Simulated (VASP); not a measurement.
# Pr2F3 (P-3m1) in VASP: a series of runs

Pr2F3 is run at these levels: PBE; tasks: single point, relaxation of cell and atoms.

All numbers are computed with VASP 6.6.1; they aren't measurements. Logs are shortened: lines on timing, memory, paths and dates and some standing lists are left out, and cuts for length are marked.

## 1. The cell of the first run

It takes space group P-3m1 (No. 164, trigonal). Conventional cell: a = 3.819 Å, b = 3.819 Å, c = 6.927 Å, α = 90.00°, β = 90.00°, γ = 120.00°. Within 3.3 Å of Pr (site symmetry 3m) lie 7 F at 2.54 to 2.69 Å. Within 3.3 Å of F (site symmetry 3m) lie 4 Pr at 2.54 to 2.69 Å and 3 F at 2.63 Å. F (site symmetry -3m) has 6 Pr at 2.66 Å and 6 F at 3.52 Å within 3.6 Å.

The cell was generated, and may not be a known phase.

## 2. Single point, PBE

File INCAR:

```
ALGO = Normal
EDIFF = 1E-6
ENCUT = 520
GGA = PE
ISIF = 2
ISMEAR = 0
LASPH = True
LCHARG = False
LREAL = False
LWAVE = False
NBANDS = 32
NELM = 80
PREC = Accurate
SIGMA = 0.1
```

File KPOINTS:

```
k-points
0
Gamma
  12 12 6
```

File POSCAR:

```
Pr2F3
1.0
    3.8194599445      0.0000000000      0.0000000000
   -1.9097299723      3.3077493406      0.0000000000
    0.0000000000      0.0000000000      6.9273944383
Pr F
2 3
Direct
    0.6666666667      0.3333333333      0.7846002156
    0.3333333333      0.6666666667      0.2153997844
    0.6666666667      0.3333333333      0.3965886453
    0.3333333333      0.6666666667      0.6034113547
    0.0000000000      0.0000000000      0.0000000000
```

Potentials or basis: VASP PAW PBE potentials, release 64 (Pr, F).

The run is started by

```sh
cat potpaw_PBE.64/Pr/POTCAR potpaw_PBE.64/F/POTCAR > POTCAR
mpirun -np 1 vasp_std > vasp.out
```

OUTCAR:

```text
EDIFF = 1E-6
   ENCUT = 520
   GGA = PE
   ISIF = 2
   ISMEAR = 0
   LASPH = True
   LREAL = False
   NELM = 80
   PREC = Accurate

 ion  position               nearest neighbor table
   1  0.667  0.333  0.785-   4 2.54   4 2.54   4 2.54   5 2.66   5 2.66   5 2.66   3 2.69
   2  0.333  0.667  0.215-   3 2.54   3 2.54   3 2.54   5 2.66   5 2.66   5 2.66   4 2.69
   3  0.667  0.333  0.397-   2 2.54   2 2.54   2 2.54   1 2.69
   4  0.333  0.667  0.603-   1 2.54   1 2.54   1 2.54   2 2.69
   5  0.000  0.000  0.000-   1 2.66   2 2.66   2 2.66   1 2.66   1 2.66   2 2.66

  LATTYP: Found a hexagonal cell.
 ALAT       =     3.8194599445
 C/A-ratio  =     1.8137104562

  Lattice vectors:

 A1 = (   3.8194599445,   0.0000000000,   0.0000000000)
 A2 = (  -1.9097299723,   3.3077493406,   0.0000000000)
 A3 = (   0.0000000000,   0.0000000000,   6.9273944383)

Analysis of symmetry for initial positions (statically):
=====================================================================
 Subroutine PRICEL returns:
 Original cell was already a primitive cell.

 Routine SETGRP: Setting up the symmetry group for a
 hexagonal supercell.

 Subroutine GETGRP returns: Found 12 space group operations
 (whereof 12 operations were pure point group operations)
 out of a pool of 24 trial point group operations.

The static configuration has the point symmetry D_3d.

Analysis of symmetry for dynamics (positions and initial velocities):
=====================================================================
 Subroutine PRICEL returns:
 Original cell was already a primitive cell.

 Routine SETGRP: Setting up the symmetry group for a
 hexagonal supercell.

 Subroutine GETGRP returns: Found 12 space group operations
 (whereof 12 operations were pure point group operations)
 out of a pool of 24 trial point group operations.

The dynamic configuration has the point symmetry D_3d.

 Subroutine INISYM returns: Found 12 space group operations
 (whereof 12 operations are pure point group operations),
 and found     1 'primitive' translations

----------------------------------------------------------------------------------------

                                     Primitive cell

  volume of cell :      87.5194

  direct lattice vectors                    reciprocal lattice vectors
     3.819459945  0.000000000  0.000000000     0.261817119  0.151160184  0.000000000
[... 93 lines left out ...]
   LREAL  =      F    real-space projection
   EDIFFG = 0.1E-04   stopping-criterion for IOM
   NSW    =      0    number of steps for IOM
   IBRION =     -1    ionic relax: 0-MD 1-quasi-New 2-CG
   NFREE  =      0    steps in history (QN), initial steepest desc. (CG)
   ISIF   =      2    stress and relaxation
   ISYM   =      2    0-nonsym 1-usesym 2-fastsym
   POTIM  = 0.5000    time-step for ionic-motion
   TEBEG  =    0.0;   TEEND  =   0.0 temperature during run
   PSTRESS=    0.0 pullay stress
   NELECT =      47.0000    total number of electrons
   NUPDOWN=      -1.0000    fix difference up-down
   EMIN   =  10.00;   EMAX   =-10.00  energy-range for DOS
   EFERMI =   0.00;   METHOD = LEGACY
   ISMEAR =     0;   SIGMA  =   0.10  broadening in eV -4-tet -1-fermi 0-gaus
   EFERMI_NEDOS =   21; number of points for ismear=-14 and -15
   IALGO  =     38    algorithm
   IMIX   =      4    mixing-type and parameters
     AMIX     =   0.40;   BMIX     =  1.00
     AMIX_MAG =   1.60;   BMIX_MAG =  1.00
  volume/ion in A,a.u.               =      17.50       118.12
  Fermi-wavevector in a.u.,A,eV,Ry     =   1.330677  2.514615 24.091851  1.770701
  Thomas-Fermi vector in A             =   2.459746
   LORBIT       =      0    0 simple, 1 ext, 2 COOP (PROOUT), +10 PAW based schemes
   GGA     = PE    functional components
   LHFCALC =     F    Hartree Fock is set to
   AEXX    =    0.0000 exact exchange contribution
   IVDW    =     0    specifies the selected vdW correction
   LEPSILON=     F    determine dielectric tensor
   LRPA    =     F    only Hartree local field effects (RPA)
 non-spin polarized calculation
 Gauss-broadening in eV      SIGMA  =   0.10
  energy-cutoff  :      520.00
  volume of cell :       87.52
 maximum number of plane-waves:      2388
   NGX = 15   NGY = 15   NGZ = 25

 number of electron      47.0000006 magnetization

 Free energy of the ion-electron system (eV)
  ---------------------------------------------------
  ext. energy  EPLUGINS =         0.00000000
  ---------------------------------------------------
  free energy    TOTEN  =       -29.50520389 eV

  energy without entropy =      -29.32658139  energy(sigma->0) =      -29.41589264

 E-fermi :   7.0879     XC(G=0): -10.3097

 val. band max:        7.0878446774   @ k =   0.2500   0.1667   0.3333
 cond. band min:       7.0895738620   @ k =   0.0000   0.3333   0.3333
 fundamental gap:      0.0017291846
 Fermi energy:         7.0878896567

 k-point     1 :       0.0000    0.0000    0.0000
  band No.  band energies     occupation
      1     -29.4326      2.00000
      2     -29.3259      2.00000
      3     -19.5373      2.00000
      4     -18.8525      2.00000
      5     -18.2867      2.00000
      6     -11.3477      2.00000
[... 829 lines left out ...]
     31       7.3738      0.00005
     32       7.3972      0.00001

 [... further k-points ...]

------------------------ aborting loop because EDIFF is reached ----------------------------------------

  FORCE on cell =-STRESS in cart. coord.  units (eV):
  Direction    XX          YY          ZZ          XY          YZ          ZX
  --------------------------------------------------------------------------------------
  -------------------------------------------------------------------------------------
  Total       -3.1565882     -3.1565882     -3.0332407      0.0000000     -0.0000000      0.0000000
  in kB      -57.7861867    -57.7861867    -55.5281231      0.0000000     -0.0000000      0.0000000
  external PRESSURE =     -57.0334988 kB  Pullay stress =       0.0000000 kB

 VOLUME and BASIS-vectors are now :
 -----------------------------------------------------------------------------
  energy-cutoff  :      520.00
  volume of cell :       87.52
      direct lattice vectors                 reciprocal lattice vectors
     3.819459945  0.000000000  0.000000000     0.261817119  0.151160184  0.000000000
    -1.909729972  3.307749341  0.000000000     0.000000000  0.302320369  0.000000000
     0.000000000  0.000000000  6.927394438     0.000000000  0.000000000  0.144354419

 POSITION                                       TOTAL-FORCE (eV/Angst)
 -----------------------------------------------------------------------------------
      1.90973      1.10258      5.43524        -0.000000     -0.000000     -0.143256
     -0.00000      2.20517      1.49216         0.000000      0.000000      0.143256
      1.90973      1.10258      2.74733        -0.000000      0.000000     -0.442297
     -0.00000      2.20517      4.18007         0.000000     -0.000000      0.442297
      0.00000      0.00000      0.00000         0.000000      0.000000     -0.000000
 -----------------------------------------------------------------------------------
    total drift:                                0.000000      0.000000      0.000000

  FREE ENERGIE OF THE ION-ELECTRON SYSTEM (eV)
  ---------------------------------------------------
  free  energy   TOTEN  =       -29.5052038918 eV

  energy  without entropy=      -29.3265813908  energy(sigma->0) =      -29.41589264
```

OSZICAR:

```text
N       E                     dE             d eps       ncg     rms          rms(c)
DAV:   1     0.620231966935E+03    0.62023E+03   -0.18180E+04  7344   0.301E+03
DAV:   2     0.125540621537E+03   -0.49469E+03   -0.46783E+03  8408   0.491E+02
DAV:   3    -0.140135389963E+02   -0.13955E+03   -0.13504E+03 10992   0.280E+02
[... 24 lines left out ...]
DAV:  28    -0.295051985449E+02   -0.24894E-05   -0.33249E-05  6264   0.123E-02    0.377E-03
DAV:  29    -0.295052004794E+02   -0.19345E-05   -0.20613E-05  5920   0.102E-02    0.142E-03
DAV:  30    -0.295052018443E+02   -0.13649E-05   -0.14606E-05  5744   0.100E-02    0.106E-03
DAV:  31    -0.295052030257E+02   -0.11814E-05   -0.10570E-05  5672   0.824E-03    0.972E-04
DAV:  32    -0.295052038918E+02   -0.86607E-06   -0.79981E-06  5672   0.775E-03
   1 F= -.29505204E+02 E0= -.29415893E+02  d E =-.178623E+00
```

Wall time 4.6 min (1 thread of Intel Xeon 6975P-C (Granite Rapids), shared host); peak memory 0.38 GiB.

What came out:

| Property | Result |
| --- | --- |
| Free energy | -29.5052 eV |
| Pressure | -5.7 GPa |
| Largest force | 0.442 eV/Å |
| Band gap on the k mesh | zero (an odd number of electrons rules out a gap without spin polarisation) |

Forces in eV/Å, atoms in the order of the input:
```
Pr   0.000  0.000 -0.143
Pr   0.000  0.000  0.143
F    0.000  0.000 -0.442
F    0.000  0.000  0.442
F    0.000  0.000  0.000
```

Caveat: the cell stands under tension; spin-orbit coupling is left out, which moves the levels of the heavy elements; an odd number of electrons without spin polarisation forces a metal; a magnetic or distorted state may lie lower; the run has no spin polarisation; semilocal functionals describe open f shells poorly, which spoils levels, moments and volumes.

## 3. Relaxation of cell and atoms, PBE

This run uses another cell than the first one, of 17.32 Å³/atom.

File INCAR:

```
PREC = Accurate ; ENCUT = 600
EDIFF = 1E-6 ; ISMEAR = 0
SIGMA = 0.1 ; LREAL = F
LASPH = T ; NELM = 60
ALGO = Normal ; ISIF = 3
LWAVE = F ; LCHARG = F
GGA = PE ; IBRION = 2
NSW = 90 ; EDIFFG = -0.04
```

File KPOINTS:

```
Automatic mesh
0
Gamma
  6 6 4
```

File POSCAR:

```
Pr2F3
1.0
    3.9975832100      0.0000000000      0.0000000000
   -1.9987916100      3.4620086100      0.0000000000
    0.0000000000      0.0000000000      6.2558086300
Pr F
2 3
Direct
    0.6666666700      0.3333333300      0.7521399300
    0.3333333300      0.6666666700      0.2478600700
    0.6666666700      0.3333333300      0.3548371500
    0.3333333300      0.6666666700      0.6451628500
    0.0000000000      0.0000000000      0.0000000000
```

Potentials or basis: VASP PAW PBE potentials, release 64 (Pr, F).

The run is started by

```sh
cat potpaw_PBE.64/Pr/POTCAR potpaw_PBE.64/F/POTCAR > POTCAR
mpirun -np 1 vasp_std > vasp.out
```

Run time: 17 min. Hardware: 1 thread of Intel Xeon 6975P-C (Granite Rapids), shared host; peak memory 0.27 GiB.

It converged, with:

* Free energy: -29.6994 eV
* Relaxed volume: 16.03 Å³/atom
* Relaxed cell: a = 3.657 Å, b = 3.657 Å, c = 6.918 Å, α = 90.00°, β = 90.00°, γ = 120.00°
* Space group after relaxing (to 0.1 Å): P-3m1 (No. 164)
* Energy gained by relaxing: 90.1 meV/atom
* Ionic steps: 20
* Pressure after relaxing: 0.1 GPa
* Largest force after relaxing: 0.033 eV/Å
* Band gap on the k mesh: zero (an odd number of electrons rules out a gap without spin polarisation)

Forces on the atoms (eV/Å):
```
Pr   0.000  0.000 -0.023
Pr   0.000  0.000  0.023
F    0.000  0.000  0.033
F    0.000  0.000 -0.033
F    0.000  0.000  0.000
```

Stress tensor (GPa, compression positive):
```
0.09 0.00 0.00
0.00 0.09 0.00
0.00 0.00 0.25
```

Step by step:
```csv
step,energy change (eV),largest force (eV/Å),pressure (GPa),volume (Å³)
1,0.0000,0.3693,0.42,86.58
2,-0.0182,0.2629,-0.41,87.14
3,-0.0356,0.2753,-1.63,88.20
4,-0.0501,0.3269,-1.38,87.66
5,-0.0959,0.4800,-0.84,86.04
6,-0.2042,0.7316,0.66,82.79
7,-0.3775,0.4881,4.75,76.27
8,-0.3810,0.5816,4.51,76.98
9,-0.3803,0.5285,4.90,76.58
10,-0.3855,0.4452,4.98,76.44
11,-0.3879,0.3389,5.03,76.26
12,-0.3956,0.3178,4.48,76.51
13,-0.4155,0.2534,3.41,77.24
14,-0.4411,0.1296,1.55,78.72
15,-0.4411,0.1360,-1.61,81.73
16,-0.4492,0.0797,-0.04,80.16
17,-0.4492,0.0750,0.13,80.08
18,-0.4493,0.0716,0.07,80.09
19,-0.4497,0.0536,0.12,80.11
20,-0.4503,0.0330,0.14,80.14
```

Final structure:
```xyz
5
Lattice="3.6575 0.0000 0.0000 -1.8287 3.1674 0.0000 0.0000 0.0000 6.9179" Properties=species:S:1:pos:R:3 pbc="T T T"
Pr    1.8287    1.0558    5.5112
Pr    0.0000    2.1116    1.4067
F     1.8287    1.0558    2.6373
F     0.0000    2.1116    4.2806
F    -1.8287    3.1674    0.0000
```

Levels at points of the mesh, in eV from the Fermi level:
```
           k point  band 20  band 21  band 22  band 23  band 24  band 25  band 26  band 27
(0.00, 0.00, 0.00)    -7.04    -0.52    -0.40    -0.22    -0.03    -0.03     0.27     0.27
(0.50, 0.00, 0.00)    -6.89    -1.57    -0.13    -0.04    -0.04     0.02     0.11     0.13
(0.00, 0.00, 0.50)    -7.24    -0.40    -0.33    -0.03    -0.03     0.28     0.28     0.28
(0.50, 0.00, 0.50)    -6.81    -1.33    -0.13    -0.05    -0.01     0.03     0.04     0.11
```

Caveat: the highest band is partly filled, so the run has too few bands; spin-orbit coupling is left out, which moves the levels of the heavy elements; an odd number of electrons without spin polarisation forces a metal; a magnetic or distorted state may lie lower; the run has no spin polarisation; semilocal functionals describe open f shells poorly, which spoils levels, moments and volumes. With open d or f shells a metallic result of PBE can be an artefact of self-interaction; +U or a hybrid may open a gap.

## 4. Relaxation of cell and atoms, PBE

This run uses another cell than the first one, of 17.59 Å³/atom.

File INCAR:

```
SYSTEM = Pr2F3
ALGO     = Normal         ! electronic algorithm
EDIFF    = 1E-6           ! SCF threshold, eV
EDIFFG   = -0.01          ! ionic threshold
ENCUT    = 600            ! plane-wave cutoff, eV
GGA      = PE             ! functional
IBRION   = 2              ! ionic algorithm
ISIF     = 3              ! what is computed and relaxed
ISMEAR   = 0              ! smearing method
LASPH    = .TRUE.         ! aspherical terms in the spheres
LCHARG   = .FALSE.        ! write CHGCAR
LREAL    = .FALSE.        ! projectors in reciprocal space
LWAVE    = .FALSE.        ! write WAVECAR
NELM     = 80             ! most SCF steps
NSW      = 100            ! ionic steps
PREC     = Accurate       ! precision mode
SIGMA    = 0.1            ! smearing width, eV
```

File KPOINTS:

```
k-points
0
G
  12 12 6
  0 0 0
```

File POSCAR:

```
Pr2F3
1.0
    3.8285448601      0.0000000000      0.0000000000
   -1.9142724301      3.3156171084      0.0000000000
    0.0000000000      0.0000000000      6.9288663759
Pr F
2 3
Direct
    0.6666666667      0.3333333333      0.7844584518
    0.3333333333      0.6666666667      0.2155415482
    0.6666666667      0.3333333333      0.3963481110
    0.3333333333      0.6666666667      0.6036518890
    0.0000000000      0.0000000000      0.0000000000
```

The run is started by

```sh
cat potpaw_PBE.64/Pr/POTCAR potpaw_PBE.64/F/POTCAR > POTCAR
mpirun -np 1 vasp_std > vasp.out
```

It took 59 min on 1 thread of Intel Xeon 6975P-C (Granite Rapids), shared host; peak memory 0.45 GiB.

The run converged. Its results:

```
Free energy                           : -29.7025 eV
Relaxed volume                        : 16.03 Å³/atom
Relaxed cell                          : a = 3.661 Å, b = 3.661 Å, c = 6.907 Å, α = 90.00°, β = 90.00°, γ = 120.00°
Space group after relaxing (to 0.1 Å) : P-3m1 (No. 164)
Energy gained by relaxing             : 41.1 meV/atom
Ionic steps                           : 23
Pressure after relaxing               : 0.0 GPa
Largest force after relaxing          : 0.009 eV/Å
Band gap on the k mesh                : zero (an odd number of electrons rules out a gap without spin polarisation)
```

Forces in eV/Å, atoms in the order of the input:
```
Pr   0.000  0.000  0.009
Pr   0.000  0.000 -0.009
F    0.000  0.000 -0.003
F    0.000  0.000  0.003
F    0.000  0.000  0.000
```

Step by step:
```csv
step,energy change (eV),largest force (eV/Å),pressure (GPa),volume (Å³)
1,0.0000,0.4346,-5.91,87.95
2,-0.1731,0.3432,-0.57,79.95
3,-0.1710,0.3899,0.51,79.23
4,-0.1725,0.3624,0.30,79.59
5,-0.1729,0.3500,0.12,79.76
6,-0.1840,0.2503,0.37,79.42
7,-0.1946,0.1419,0.85,78.61
8,-0.2003,0.1477,-0.53,79.83
9,-0.2002,0.1482,-0.25,79.76
10,-0.2003,0.1498,-0.24,79.80
11,-0.2038,0.0337,-0.01,79.81
12,-0.2041,0.0547,0.17,79.81
13,-0.2047,0.0410,-0.10,80.12
14,-0.2048,0.0360,-0.24,80.28
15,-0.2055,0.0299,-0.06,80.15
16,-0.2056,0.0236,0.02,80.08
17,-0.2055,0.0121,0.27,79.93
18,-0.2057,0.0158,0.12,80.03
19,-0.2057,0.0187,0.08,80.04
20,-0.2057,0.0251,0.04,80.06
21,-0.2057,0.0197,0.11,80.05
22,-0.2057,0.0137,-0.26,80.23
23,-0.2057,0.0095,-0.02,80.15
```

Final structure:
```xyz
5
Lattice="3.6606 0.0000 0.0000 -1.8303 3.1702 0.0000 0.0000 0.0000 6.9065" Properties=species:S:1:pos:R:3 pbc="T T T"
Pr    1.8303    1.0567    5.4870
Pr    0.0000    2.1134    1.4195
F     1.8303    1.0567    2.6494
F     0.0000    2.1134    4.2572
F     0.0000    0.0000    0.0000
```

Levels at points of the mesh, in eV from the Fermi level:
| k point | band 19 | band 20 | band 21 | band 22 | band 23 | band 24 | band 25 | band 26 | band 27 | band 28 |
| --- | --- | --- | --- | --- | --- | --- | --- | --- | --- | --- |
| (0.00, 0.00, 0.00) | -7.27 | -7.04 | -0.55 | -0.39 | -0.22 | -0.02 | -0.02 | 0.26 | 0.26 | 0.30 |
| (0.50, 0.00, 0.00) | -6.99 | -6.90 | -1.55 | -0.13 | -0.04 | -0.04 | 0.02 | 0.11 | 0.13 | 0.17 |
| (0.00, 0.00, 0.50) | -7.40 | -7.24 | -0.39 | -0.33 | -0.02 | -0.02 | 0.26 | 0.28 | 0.28 | 0.29 |
| (0.50, 0.00, 0.50) | -6.91 | -6.81 | -1.31 | -0.12 | -0.05 | -0.02 | 0.02 | 0.04 | 0.10 | 0.18 |

Caveat: the highest band is partly filled, so the run has too few bands; spin-orbit coupling is left out, which moves the levels of the heavy elements; an odd number of electrons without spin polarisation forces a metal; a magnetic or distorted state may lie lower; the run has no spin polarisation; semilocal functionals describe open f shells poorly, which spoils levels, moments and volumes. Spin polarisation is off, so any magnetic state and its effect on volume and gap are missing.

## 5. The runs side by side

```tsv
task	cell	k mesh	cutoff (eV)	gap on the mesh (eV)	pressure (GPa)	relaxed volume (Å³/atom)	largest force (eV/Å)
single point	a = 3.819, b = 3.819, c = 6.927 Å, angles 90.0, 90.0, 120.0°, 5 atoms, atomic positions A	12 × 12 × 6	520	none	-5.7	-	0.44
relaxation of cell and atoms	relaxed from a = 3.998, b = 3.998, c = 6.256 Å, angles 90.0, 90.0, 120.0°, 5 atoms, atomic positions B	6 × 6 × 4	600	none	0.1	16.03	0.03
relaxation of cell and atoms	relaxed from a = 3.829, b = 3.829, c = 6.929 Å, angles 90.0, 90.0, 120.0°, 5 atoms, atomic positions C	12 × 12 × 6	600	none	0.0	16.03	0.01
```

Alike in all rows: level PBE; potentials or basis VASP PAW PBE potentials, release 64 (Pr, F); no spin polarisation; smearing gaussian 0.1 eV.

Caveats: spin-orbit coupling is left out, which moves the levels of the heavy elements; an odd number of electrons without spin polarisation forces a metal; a magnetic or distorted state may lie lower; the run has no spin polarisation; semilocal functionals describe open f shells poorly, which spoils levels, moments and volumes; the highest band is partly filled, so the run has too few bands (at least some runs); the cell stands under tension (at least some runs).

Absolute energies hang on the potentials; compare differences alone.
